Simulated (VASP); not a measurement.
# As3Se in VASP: notebook

The runs below take As3Se through single point, with PBE.

Program: VASP 6.6.1. These are calculated values, not measurements. Logs are shortened: lines on timing, memory, paths and dates and some standing lists are left out, and cuts for length are marked.

### Step 1. The cell of the first run

Symmetry: P4/mmm, No. 123, tetragonal system. The conventional cell has a = 4.810 Å, b = 4.810 Å, c = 3.367 Å, α = 90.00°, β = 90.00°, γ = 90.00°. Within 3.9 Å of As (site symmetry mmm) lie 10 As at 2.94 to 3.40 Å and 4 Se at 2.94 Å. Within 3.9 Å of As (site symmetry 4/mmm) lie 10 As at 2.94 to 3.37 Å and 4 Se at 3.40 Å. Within 3.9 Å of Se (site symmetry 4/mmm) lie 12 As at 2.94 to 3.40 Å and 2 Se at 3.37 Å.

### Step 2. Single point, PBE

Contents of INCAR:

```
SYSTEM = As3Se
PREC     = Accurate       ! precision mode
ENCUT    = 500            ! plane-wave cutoff, eV
EDIFF    = 1E-6           ! SCF threshold, eV
ISMEAR   = 0              ! smearing method
SIGMA    = 0.2            ! smearing width, eV
LREAL    = .FALSE.        ! projectors in reciprocal space
LASPH    = .TRUE.         ! aspherical terms in the spheres
NELM     = 120            ! most SCF steps
ALGO     = Normal         ! electronic algorithm
ISIF     = 2              ! what is computed and relaxed
LWAVE    = .FALSE.        ! write WAVECAR
LCHARG   = .FALSE.        ! write CHGCAR
GGA      = PE             ! functional
NBANDS   = 18             ! bands
GGA_COMPAT= .FALSE.
```

Contents of KPOINTS:

```
Automatic mesh
0
G
  4 4 5
  0 0 0
```

Contents of POSCAR:

```
As3Se
1.0
    4.8101760862      0.0000000000      0.0000000000
    0.0000000000      4.8101760862      0.0000000000
    0.0000000000      0.0000000000      3.3668521191
As Se
3 1
Direct
    0.0000000000      0.5000000000      0.5000000000
    0.5000000000      0.0000000000      0.5000000000
    0.5000000000      0.5000000000      0.0000000000
    0.0000000000      0.0000000000      0.0000000000
```

Potentials or basis: VASP PAW PBE potentials, release 64 (As, Se).

Launch:

```bash
$ cat potpaw_PBE.64/As/POTCAR potpaw_PBE.64/Se/POTCAR > POTCAR
$ mpirun -np 1 vasp_std > vasp.out
```

OUTCAR:

```text
SYSTEM = As3Se
   PREC = Accurate
   ENCUT = 500
   EDIFF = 1E-6
   ISMEAR = 0
   LREAL = .FALSE.
   LASPH = .TRUE.
   NELM = 120
   ISIF = 2
   GGA = PE

 ion  position               nearest neighbor table
   1  0.000  0.500  0.500-
   2  0.500  0.000  0.500-
   3  0.500  0.500  0.000-
   4  0.000  0.000  0.000-

  LATTYP: Found a simple tetragonal cell.
 ALAT       =     4.8101760862
 C/A-ratio  =     0.6999436317

  Lattice vectors:

 A1 = (   4.8101760862,   0.0000000000,   0.0000000000)
 A2 = (   0.0000000000,   4.8101760862,   0.0000000000)
 A3 = (   0.0000000000,   0.0000000000,   3.3668521191)

Analysis of symmetry for initial positions (statically):
=====================================================================
 Subroutine PRICEL returns:
 Original cell was already a primitive cell.

 Routine SETGRP: Setting up the symmetry group for a
 simple tetragonal supercell.

 Subroutine GETGRP returns: Found 16 space group operations
 (whereof 16 operations were pure point group operations)
 out of a pool of 16 trial point group operations.

The static configuration has the point symmetry D_4h.

Analysis of symmetry for dynamics (positions and initial velocities):
=====================================================================
 Subroutine PRICEL returns:
 Original cell was already a primitive cell.

 Routine SETGRP: Setting up the symmetry group for a
 simple tetragonal supercell.

 Subroutine GETGRP returns: Found 16 space group operations
 (whereof 16 operations were pure point group operations)
 out of a pool of 16 trial point group operations.

The dynamic configuration has the point symmetry D_4h.

 Subroutine INISYM returns: Found 16 space group operations
 (whereof 16 operations are pure point group operations),
 and found     1 'primitive' translations

----------------------------------------------------------------------------------------

                                     Primitive cell

  volume of cell :      77.9015

  direct lattice vectors                    reciprocal lattice vectors
     4.810176086  0.000000000  0.000000000     0.207892597  0.000000000  0.000000000
     0.000000000  4.810176086  0.000000000     0.000000000  0.207892597  0.000000000
[... 80 lines left out ...]
   ENCUT  =  500.0 eV  36.75 Ry    6.06 a.u.   8.77  8.77  6.14*2*pi/ulx,y,z
   NELM   =    120;   NELMIN=  2; NELMDL= -5     # of ELM steps
   EDIFF  = 0.1E-05   stopping-criterion for ELM
   LREAL  =      F    real-space projection
   EDIFFG = 0.1E-04   stopping-criterion for IOM
   NSW    =      0    number of steps for IOM
   IBRION =     -1    ionic relax: 0-MD 1-quasi-New 2-CG
   NFREE  =      0    steps in history (QN), initial steepest desc. (CG)
   ISIF   =      2    stress and relaxation
   ISYM   =      2    0-nonsym 1-usesym 2-fastsym
   POTIM  = 0.5000    time-step for ionic-motion
   TEBEG  =    0.0;   TEEND  =   0.0 temperature during run
   PSTRESS=    0.0 pullay stress
   NELECT =      21.0000    total number of electrons
   NUPDOWN=      -1.0000    fix difference up-down
   EMIN   =  10.00;   EMAX   =-10.00  energy-range for DOS
   EFERMI =   0.00;   METHOD = LEGACY
   ISMEAR =     0;   SIGMA  =   0.20  broadening in eV -4-tet -1-fermi 0-gaus
   EFERMI_NEDOS =   21; number of points for ismear=-14 and -15
   IALGO  =     38    algorithm
   IMIX   =      4    mixing-type and parameters
     AMIX     =   0.40;   BMIX     =  1.00
     AMIX_MAG =   1.60;   BMIX_MAG =  1.00
  volume/ion in A,a.u.               =      19.48       131.43
  Fermi-wavevector in a.u.,A,eV,Ry     =   1.057546  1.998472 15.216804  1.118404
  Thomas-Fermi vector in A             =   2.192823
   LORBIT       =      0    0 simple, 1 ext, 2 COOP (PROOUT), +10 PAW based schemes
   GGA     = PE    functional components
   LHFCALC =     F    Hartree Fock is set to
   AEXX    =    0.0000 exact exchange contribution
   IVDW    =     0    specifies the selected vdW correction
   LEPSILON=     F    determine dielectric tensor
   LRPA    =     F    only Hartree local field effects (RPA)
 non-spin polarized calculation
 Gauss-broadening in eV      SIGMA  =   0.20
  energy-cutoff  :      500.00
  volume of cell :       77.90
 maximum number of plane-waves:      2000
 NGX is ok and might be reduce to    36
   NGX = 17   NGY = 17   NGZ = 13

 number of electron      21.0000003 magnetization

 Free energy of the ion-electron system (eV)
  ---------------------------------------------------
  ext. energy  EPLUGINS =         0.00000000
  ---------------------------------------------------
  free energy    TOTEN  =       -15.82206523 eV

  energy without entropy =      -15.78838544  energy(sigma->0) =      -15.80522533

 E-fermi :   6.3324     XC(G=0): -10.6995

 val. band max:        6.3274183260   @ k =   0.5000   0.5000   0.2000
 cond. band min:       6.4305606765   @ k =   0.2500   0.0000   0.2000
 fundamental gap:      0.1031423504
 Fermi energy:         6.3324161088

 k-point     1 :       0.0000    0.0000    0.0000
  band No.  band energies     occupation
      1      -9.3247      2.00000
      2      -5.4621      2.00000
      3      -4.1539      2.00000
      4      -1.1845      2.00000
      5      -0.3786      2.00000
      6      -0.3786      2.00000
[... 355 lines left out ...]
      5      -0.2445      2.00000
      6       0.1607      2.00000
[... 10 lines left out ...]
     17      13.5138      0.00000
     18      14.1465      0.00000

------------------------ aborting loop because EDIFF is reached ----------------------------------------

  FORCE on cell =-STRESS in cart. coord.  units (eV):
  Direction    XX          YY          ZZ          XY          YZ          ZX
  --------------------------------------------------------------------------------------
  -------------------------------------------------------------------------------------
  Total       -0.0492740     -0.0492740      0.3760958      0.0000000      0.0000000      0.0000000
  in kB       -1.0134043     -1.0134043      7.7350482      0.0000000      0.0000000      0.0000000
  external PRESSURE =       1.9027465 kB  Pullay stress =       0.0000000 kB

 VOLUME and BASIS-vectors are now :
 -----------------------------------------------------------------------------
  energy-cutoff  :      500.00
  volume of cell :       77.90
      direct lattice vectors                 reciprocal lattice vectors
     4.810176086  0.000000000  0.000000000     0.207892597  0.000000000  0.000000000
     0.000000000  4.810176086  0.000000000     0.000000000  0.207892597  0.000000000
     0.000000000  0.000000000  3.366852119     0.000000000  0.000000000  0.297013342

 POSITION                                       TOTAL-FORCE (eV/Angst)
 -----------------------------------------------------------------------------------
      0.00000      2.40509      1.68343         0.000000      0.000000      0.000000
      2.40509      0.00000      1.68343         0.000000      0.000000      0.000000
      2.40509      2.40509      0.00000         0.000000      0.000000      0.000000
      0.00000      0.00000      0.00000         0.000000      0.000000      0.000000
 -----------------------------------------------------------------------------------
    total drift:                                0.000000      0.000000      0.000000

  FREE ENERGIE OF THE ION-ELECTRON SYSTEM (eV)
  ---------------------------------------------------
  free  energy   TOTEN  =       -15.8220652322 eV

  energy  without entropy=      -15.7883854365  energy(sigma->0) =      -15.80522533
```

OSZICAR:

```text
N       E                     dE             d eps       ncg     rms          rms(c)
DAV:   1     0.670648633145E+02    0.67065E+02   -0.82398E+03   648   0.944E+02
DAV:   2    -0.117666864357E+02   -0.78832E+02   -0.76498E+02   926   0.149E+02
DAV:   3    -0.158327432779E+02   -0.40661E+01   -0.40269E+01   732   0.331E+01
DAV:   4    -0.158560085584E+02   -0.23265E-01   -0.23253E-01   720   0.287E+00
DAV:   5    -0.158560769605E+02   -0.68402E-04   -0.68395E-04   750   0.167E-01    0.474E+00
DAV:   6    -0.158241157797E+02    0.31961E-01   -0.10357E-01   698   0.122E+00    0.291E+00
DAV:   7    -0.158216379218E+02    0.24779E-02   -0.22103E-02   718   0.790E-01    0.817E-01
DAV:   8    -0.158220204695E+02   -0.38255E-03   -0.24378E-03   718   0.265E-01    0.846E-02
DAV:   9    -0.158220597995E+02   -0.39330E-04   -0.16215E-04   708   0.624E-02    0.353E-02
DAV:  10    -0.158220652002E+02   -0.54007E-05   -0.30989E-05   678   0.315E-02    0.523E-03
DAV:  11    -0.158220652322E+02   -0.32073E-07   -0.19059E-06   478   0.875E-03
   1 F= -.15822065E+02 E0= -.15805225E+02  d E =-.336798E-01
```

It took 10 s on 1 thread of Intel Xeon 6975P-C (Granite Rapids), shared host; peak memory 0.18 GiB.

Results:

```
Free energy : -15.8221 eV
Pressure    : 0.2 GPa
```

Stress tensor (GPa, compression positive):
```
-0.10  0.00  0.00
 0.00 -0.10  0.00
 0.00  0.00  0.77
```

Caveat: the k points lie up to 0.37 Å⁻¹ apart.

### Step 3. Single point, PBE

This run uses another cell than the first one, of 20.33 Å³/atom, 1.044 times its volume.

Contents of INCAR:

```
SYSTEM = As3Se
  ALGO = Normal
  EDIFF = 1E-6
  ENCUT = 500
  GGA = PE
  GGA_COMPAT = .False.
  ISIF = 2
  ISMEAR = 0
  LASPH = .True.
  LCHARG = .False.
  LREAL = .False.
  LWAVE = .False.
  NBANDS = 18
  NELM = 120
  PREC = Accurate
  SIGMA = 0.2
```

Contents of KPOINTS:

```
k-points
0
Gamma
  6 4 3
  0 0 0
```

Contents of POSCAR:

```
As3Se
1.0
    3.6949798484      0.0000000000      0.0000000000
    0.0000000000      3.7089732085      0.0000000000
    0.0000000000      0.0000000000      5.9347290825
As Se
3 1
Direct
    0.0000000000      0.0000000000      0.5000000000
    0.5000000000      0.5000000000      0.7215638342
    0.5000000000      0.5000000000      0.2784361658
    0.0000000000      0.0000000000      0.0000000000
```

Potentials or basis: VASP PAW PBE potentials, release 64 (As, Se).

Launch:

```bash
$ cat potpaw_PBE.64/As/POTCAR potpaw_PBE.64/Se/POTCAR > POTCAR
$ mpirun -np 1 vasp_std > vasp.out
```

Run time: 14 s. Hardware: 1 thread of Intel Xeon 6975P-C (Granite Rapids), shared host; peak memory 0.19 GiB.

The run converged. Its results:

* Free energy: -15.7593 eV
* Pressure: -0.1 GPa
* Largest force: 0.047 eV/Å

Forces on the atoms (eV/Å):
```
As   0.000  0.000  0.000
As   0.000  0.000  0.047
As   0.000  0.000 -0.047
Se   0.000  0.000  0.000
```

Stress tensor (GPa, compression positive):
```
-0.70  0.00  0.00
 0.00 -0.02  0.00
 0.00  0.00  0.44
```

Levels at points of the mesh, in eV from the Fermi level:
```tsv
k point	band 7	band 8	band 9	band 10	band 11	band 12	band 13	band 14
(0.00, 0.00, 0.00)	-2.81	-2.67	-0.50	-0.46	0.45	0.50	1.05	2.90
(0.50, 0.00, 0.00)	-1.47	-1.08	-1.05	-0.96	0.44	1.29	1.59	1.74
(0.00, 0.50, 0.00)	-1.43	-1.05	-1.02	-0.90	0.48	1.31	1.61	1.78
(0.50, 0.50, 0.00)	-4.45	-3.98	-2.84	-2.83	-2.26	-2.23	2.97	4.34
```

Caveat: the k points lie up to 0.42 Å⁻¹ apart.
